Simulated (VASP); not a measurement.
# CoNi2SnS4 (I-42m) in VASP: single point with r2SCAN

Aim: the single point of CoNi2SnS4 with r2SCAN.

Everything below comes from runs of VASP 6.6.1. Logs are shortened: lines on timing, memory, paths and dates and some standing lists are left out, and cuts for length are marked.

### Step 1. The cell of the first run

Symmetry: I-42m, No. 121, tetragonal system. The conventional cell has a = 5.355 Å, b = 5.355 Å, c = 10.707 Å, α = 90.00°, β = 90.00°, γ = 90.00°. Within 3.2 Å of Sn (site symmetry -42m) lie 4 S at 2.42 Å. Co (site symmetry -42m) has 4 S at 2.32 Å within 3.1 Å. Within 3.0 Å of S (site symmetry m) lie 2 Ni at 2.27 Å and 1 Co at 2.32 Å and 1 Sn at 2.42 Å. Within 3.0 Å of Ni (site symmetry -4) lie 4 S at 2.27 Å.

### Step 2. Single point, r2SCAN

The input, POSCAR:

```
CoNi2SnS4
1.0
    0.0000000000      5.3546489900      0.0000000000
    5.3546489900      0.0000000000      0.0000000000
    2.6773239900      2.6773239900     -5.3535568500
Sn Co S Ni
1 1 4 2
Direct
    0.5000000000      0.5000000000      0.0000000000
    0.0000000000      0.0000000000      0.0000000000
    0.3753000000      0.3753000000      0.7336000000
    0.6247000000      0.1089000000      0.2664000000
    0.8911000000      0.8911000000      0.7336000000
    0.1089000000      0.6247000000      0.2664000000
    0.7500000000      0.2500000000      0.5000000000
    0.2500000000      0.7500000000      0.5000000000
```

The input, INCAR.step1:

```
SYSTEM = CoNi2SnS4
PREC = Accurate ; ENCUT = 520
ISMEAR = -1 ; SIGMA = 0.1167
LREAL = .False. ; LASPH = .True.
NELM = 100 ; NBANDS = 44
GGA = PE ; ALGO = Normal
EDIFF = 1E-4 ; LWAVE = .True.
LCHARG = .False.
```

The input, INCAR.step2:

```
SYSTEM = CoNi2SnS4
PREC = Accurate ; ENCUT = 520
EDIFF = 1E-7 ; ISMEAR = -1
SIGMA = 0.1167 ; LREAL = .False.
LASPH = .True. ; NELM = 100
ALGO = Normal ; ISIF = 2
LWAVE = .False. ; LCHARG = .False.
METAGGA = R2SCAN ; LMIXTAU = .True.
NBANDS = 44 ; ISTART = 1
```

The input, KPOINTS:

```
regular mesh
0
Gamma
  4 4 4
  0 0 0
```

Potentials or basis: VASP PAW PBE potentials, release 64 (Sn_d, Co, S, Ni).

Launch:

```
cat potpaw_PBE.64/Sn_d/POTCAR potpaw_PBE.64/Co/POTCAR potpaw_PBE.64/S/POTCAR potpaw_PBE.64/Ni/POTCAR > POTCAR
cp INCAR.step1 INCAR
mpirun -np 1 vasp_std > vasp.out
cp INCAR.step2 INCAR
mpirun -np 1 vasp_std > vasp.out
```

OUTCAR:

```text
SYSTEM = CoNi2SnS4
   PREC = Accurate
   ENCUT = 520
   EDIFF = 1E-7
   ISMEAR = -1
   LREAL = .False.
   LASPH = .True.
   NELM = 100
   ISIF = 2
   METAGGA = R2SCAN
   ISTART = 1

 ion  position               nearest neighbor table
   1  0.500  0.500  0.000-   3 2.42   4 2.42   6 2.42   5 2.42
   2  0.000  0.000  0.000-   5 2.32   4 2.32   6 2.32   3 2.32
   3  0.375  0.375  0.734-   7 2.27   8 2.27   2 2.32   1 2.42
   4  0.625  0.109  0.266-   7 2.27   8 2.27   2 2.32   1 2.42
   5  0.891  0.891  0.734-   7 2.27   8 2.27   2 2.32   1 2.42
   6  0.109  0.625  0.266-   8 2.27   7 2.27   2 2.32   1 2.42
   7  0.750  0.250  0.500-   4 2.27   5 2.27   3 2.27   6 2.27
   8  0.250  0.750  0.500-   6 2.27   5 2.27   3 2.27   4 2.27

  LATTYP: Found a body centered tetragonal cell.
 ALAT       =     5.3546489900
 C/A-ratio  =     1.9995920778

  Lattice vectors:

 A1 = (  -2.6773239900,   2.6773250000,   5.3535568500)
 A2 = (   2.6773250000,  -2.6773239900,   5.3535568500)
 A3 = (   2.6773239900,   2.6773239900,  -5.3535568500)

Analysis of symmetry for initial positions (statically):
=====================================================================
 Subroutine PRICEL returns:
 Original cell was already a primitive cell.

 Routine SETGRP: Setting up the symmetry group for a
 body centered tetragonal supercell.

 Subroutine GETGRP returns: Found  8 space group operations
 (whereof  8 operations were pure point group operations)
 out of a pool of 16 trial point group operations.

The static configuration has the point symmetry D_2d.

Analysis of symmetry for dynamics (positions and initial velocities):
=====================================================================
 Subroutine PRICEL returns:
 Original cell was already a primitive cell.

 Routine SETGRP: Setting up the symmetry group for a
 body centered tetragonal supercell.

 Subroutine GETGRP returns: Found  8 space group operations
 (whereof  8 operations were pure point group operations)
 out of a pool of 16 trial point group operations.

The dynamic configuration has the point symmetry D_2d.

 Subroutine INISYM returns: Found  8 space group operations
 (whereof  8 operations are pure point group operations),
 and found     1 'primitive' translations

----------------------------------------------------------------------------------------

                                     Primitive cell

  volume of cell :     153.4986

  direct lattice vectors                    reciprocal lattice vectors
     0.000000000  5.354648990  0.000000000     0.000000000  0.186753605  0.093395834
     5.354648990  0.000000000  0.000000000     0.186753605  0.000000000  0.093395834
     2.677323990  2.677323990 -5.353556850     0.000000000  0.000000000 -0.186791703

  length of vectors
     5.354648990  5.354648990  6.557186778     0.208805389  0.208805389  0.186791703

  position of ions in fractional coordinates (direct lattice)
     0.500000000  0.500000000  0.000000000
     0.000000000  0.000000000  0.000000000
     0.375300000  0.375300000  0.733600000
     0.624700000  0.108900000  0.266400000
     0.891100000  0.891100000  0.733600000
     0.108900000  0.624700000  0.266400000
     0.750000000  0.250000000  0.500000000
     0.250000000  0.750000000  0.500000000

  ion indices of the primitive-cell ions
   primitive index   ion index
                 1           1
                 2           2
                 3           3
                 4           4
                 5           5
                 6           6
                 7           7
                 8           8

----------------------------------------------------------------------------------------

 KPOINTS: regular mesh

Automatic generation of k-mesh.
 Grid dimensions read from file:
 generate k-points for:    4    4    4

 Generating k-lattice:

  Cartesian coordinates                     Fractional coordinates (reciprocal lattice)
     0.000000000  0.046688401  0.023348958     0.250000000  0.000000000  0.000000000
     0.046688401  0.000000000  0.023348958     0.000000000  0.250000000  0.000000000
     0.000000000  0.000000000 -0.046697926     0.000000000  0.000000000  0.250000000

  Length of vectors
     0.052201347  0.052201347  0.046697926

  Shift w.r.t. Gamma in fractional coordinates (k-lattice)
     0.000000000  0.000000000  0.000000000

 Subroutine IBZKPT returns following result:
 ===========================================

 Found     13 irreducible k-points:

 Following reciprocal coordinates:
            Coordinates               Weight
  0.000000  0.000000  0.000000      1.000000
  0.250000  0.000000 -0.000000      8.000000
  0.500000  0.000000 -0.000000      4.000000
  0.250000  0.250000 -0.000000      8.000000
  0.500000  0.250000 -0.000000     16.000000
 -0.250000  0.250000  0.000000      4.000000
  0.500000  0.500000 -0.000000      2.000000
  0.000000  0.000000  0.250000      2.000000
  0.500000  0.000000  0.250000      4.000000
 -0.250000  0.000000  0.250000      8.000000
  0.500000  0.500000  0.250000      2.000000
 -0.250000 -0.250000  0.250000      4.000000
  0.000000  0.000000  0.500000      1.000000
   k-points           NKPTS =     13   k-points in BZ     NKDIM =     13   number of bands    NBANDS=     44
   number of dos      NEDOS =    301   number of ions     NIONS =      8
   total plane-waves  NPLWV =  80000
   dimension x,y,z NGX =    40 NGY =   40 NGZ =   50
   dimension x,y,z NGXF=    80 NGYF=   80 NGZF=  100
   ions per type =               1   1   4   2
   NGX,Y,Z   is equivalent  to a cutoff of  12.42, 12.42, 12.68 a.u.
   NGXF,Y,Z  is equivalent  to a cutoff of  24.84, 24.84, 25.35 a.u.
 SYSTEM =  CoNi2SnS4
   PREC   = accura    normal or accurate (medium, high low for compatibility)
   ISTART =      1    job   : 0-new  1-cont  2-samecut
   ICHARG =      0    charge: 1-file 2-atom 10-const
   ISPIN  =      1    spin polarized calculation?
   LNONCOLLINEAR =      F non collinear calculations
   LSORBIT =      F    spin-orbit coupling
   LASPH  =      T    aspherical Exc in radial PAW
   ENCUT  =  520.0 eV  38.22 Ry    6.18 a.u.   9.96  9.96 12.19*2*pi/ulx,y,z
   NELM   =    100;   NELMIN=  2; NELMDL=  0     # of ELM steps
   EDIFF  = 0.1E-06   stopping-criterion for ELM
   LREAL  =      F    real-space projection
   EDIFFG = 0.1E-05   stopping-criterion for IOM
   NSW    =      0    number of steps for IOM
   IBRION =     -1    ionic relax: 0-MD 1-quasi-New 2-CG
   NFREE  =      0    steps in history (QN), initial steepest desc. (CG)
   ISIF   =      2    stress and relaxation
   ISYM   =      2    0-nonsym 1-usesym 2-fastsym
   POTIM  = 0.5000    time-step for ionic-motion
   TEBEG  =    0.0;   TEEND  =   0.0 temperature during run
   PSTRESS=    0.0 pullay stress
   NELECT =      67.0000    total number of electrons
   NUPDOWN=      -1.0000    fix difference up-down
   EMIN   =  10.00;   EMAX   =-10.00  energy-range for DOS
   EFERMI =   0.00;   METHOD = LEGACY
   ISMEAR =    -1;   SIGMA  =   0.12  broadening in eV -4-tet -1-fermi 0-gaus
   EFERMI_NEDOS =   21; number of points for ismear=-14 and -15
   IALGO  =     38    algorithm
   IMIX   =      4    mixing-type and parameters
     AMIX     =   0.40;   BMIX     =  1.00
     AMIX_MAG =   1.60;   BMIX_MAG =  1.00
  volume/ion in A,a.u.               =      19.19       129.48
  Fermi-wavevector in a.u.,A,eV,Ry     =   1.241838  2.346734 20.982384  1.542162
  Thomas-Fermi vector in A             =   2.376218
   LORBIT       =      0    0 simple, 1 ext, 2 COOP (PROOUT), +10 PAW based schemes
   METAGGA = R2SCAN    functional components
   LHFCALC =     F    Hartree Fock is set to
   AEXX    =    0.0000 exact exchange contribution
   IVDW    =     0    specifies the selected vdW correction
   LEPSILON=     F    determine dielectric tensor
   LRPA    =     F    only Hartree local field effects (RPA)
 non-spin polarized calculation
  energy-cutoff  :      520.00
  volume of cell :      153.50
 maximum number of plane-waves:      4170
   NGX = 19   NGY = 19   NGZ = 25

 number of electron      67.0000037 magnetization

 Free energy of the ion-electron system (eV)
  ---------------------------------------------------
  ext. energy  EPLUGINS =         0.00000000
  ---------------------------------------------------
  free energy    TOTEN  =       -95.94584878 eV

  energy without entropy =      -95.54085222  energy(sigma->0) =      -95.74335050

 E-fermi :   5.8211     XC(G=0): -10.6731

 val. band max:        5.8041529455   @ k =   0.0000   0.0000   0.5000
 cond. band min:       5.8240401691   @ k =   0.0000   0.0000   0.5000
 fundamental gap:      0.0198872237
 Fermi energy:         5.8210944543

 k-point     1 :       0.0000    0.0000    0.0000
  band No.  band energies     occupation
      1     -17.2468      2.00000
      2     -17.2468      2.00000
      3     -17.2393      2.00000
      4     -17.1289      2.00000
      5     -17.1287      2.00000
      6      -9.7448      2.00000
[... 36 lines left out ...]
     43      11.5470      0.00000
     44      11.8343      0.00000

 k-point     2 :       0.2500    0.0000   -0.0000
  band No.  band energies     occupation
      1     -17.2471      2.00000
      2     -17.2467      2.00000
      3     -17.2396      2.00000
      4     -17.1288      2.00000
      5     -17.1282      2.00000
      6      -9.5312      2.00000
[... 36 lines left out ...]
     43      11.7962      0.00000
     44      11.8775      0.00000

 k-point     3 :       0.5000    0.0000   -0.0000
  band No.  band energies     occupation
      1     -17.2474      2.00000
      2     -17.2467      2.00000
      3     -17.2399      2.00000
      4     -17.1287      2.00000
      5     -17.1278      2.00000
      6      -9.1441      2.00000
[... 459 lines left out ...]
     43      11.5758      0.00000
     44      12.3493      0.00000

 k-point    13 :       0.0000    0.0000    0.5000
  band No.  band energies     occupation
      1     -17.2464      2.00000
      2     -17.2464      2.00000
      3     -17.2395      2.00000
      4     -17.1288      2.00000
      5     -17.1288      2.00000
      6      -9.2028      2.00000
[... 36 lines left out ...]
     43      10.9749      0.00000
     44      11.2177      0.00000

------------------------ aborting loop because EDIFF is reached ----------------------------------------

  FORCE on cell =-STRESS in cart. coord.  units (eV):
  Direction    XX          YY          ZZ          XY          YZ          ZX
  --------------------------------------------------------------------------------------
  -------------------------------------------------------------------------------------
  Total       -5.4417408     -5.4417408     -5.4361108     -0.0000000     -0.0000005     -0.0000005
  in kB      -56.7994333    -56.7994333    -56.7406690     -0.0000000     -0.0000054     -0.0000054
  external PRESSURE =     -56.7798452 kB  Pullay stress =       0.0000000 kB

 VOLUME and BASIS-vectors are now :
 -----------------------------------------------------------------------------
  energy-cutoff  :      520.00
  volume of cell :      153.50
      direct lattice vectors                 reciprocal lattice vectors
     0.000000000  5.354648990  0.000000000     0.000000000  0.186753605  0.093395834
     5.354648990  0.000000000  0.000000000     0.186753605  0.000000000  0.093395834
     2.677323990  2.677323990 -5.353556850     0.000000000  0.000000000 -0.186791703

 POSITION                                       TOTAL-FORCE (eV/Angst)
 -----------------------------------------------------------------------------------
      2.67732      2.67732      0.00000         0.000000     -0.000000      0.000000
      0.00000      0.00000      0.00000         0.000000     -0.000000      0.000000
      3.97368      3.97368     -3.92737        -0.968124     -0.968124      0.329036
      1.29636      4.05829     -1.42619        -0.968124      0.968124     -0.329036
      6.73561      6.73561     -3.92737         0.968124      0.968124      0.329036
      4.05829      1.29636     -1.42619         0.968124     -0.968124     -0.329036
      2.67732      5.35465     -2.67678         0.000000      0.000000      0.000000
      5.35465      2.67732     -2.67678         0.000000     -0.000000      0.000000
 -----------------------------------------------------------------------------------
    total drift:                                0.000210      0.000210     -0.000570

  FREE ENERGIE OF THE ION-ELECTRON SYSTEM (eV)
  ---------------------------------------------------
  free  energy   TOTEN  =       -95.9458487791 eV

  energy  without entropy=      -95.5408522201  energy(sigma->0) =      -95.74335050
```

Wall time 9.9 min (1 thread of AMD EPYC 7R13 (Zen 3), shared host); peak memory 0.32 GiB.

Results:

```
Free energy   : -95.9458 eV
Pressure      : -5.7 GPa
Largest force : 1.408 eV/Å
```

Forces in eV/Å, atoms in the order of the input:
```
Sn   0.000  0.000  0.000
Co   0.000  0.000  0.000
S   -0.968 -0.968  0.329
S   -0.968  0.968 -0.329
S    0.968  0.968  0.329
S    0.968 -0.968 -0.329
Ni   0.000  0.000  0.000
Ni   0.000  0.000  0.000
```

Caveat: the PAW data sets were made with another functional, which shifts forces and pressure a little; spin-orbit coupling is left out, which moves the levels of the heavy elements; the run has no spin polarisation. With open d or f shells a metallic result of r2SCAN can be an artefact of self-interaction; +U or a hybrid may open a gap.
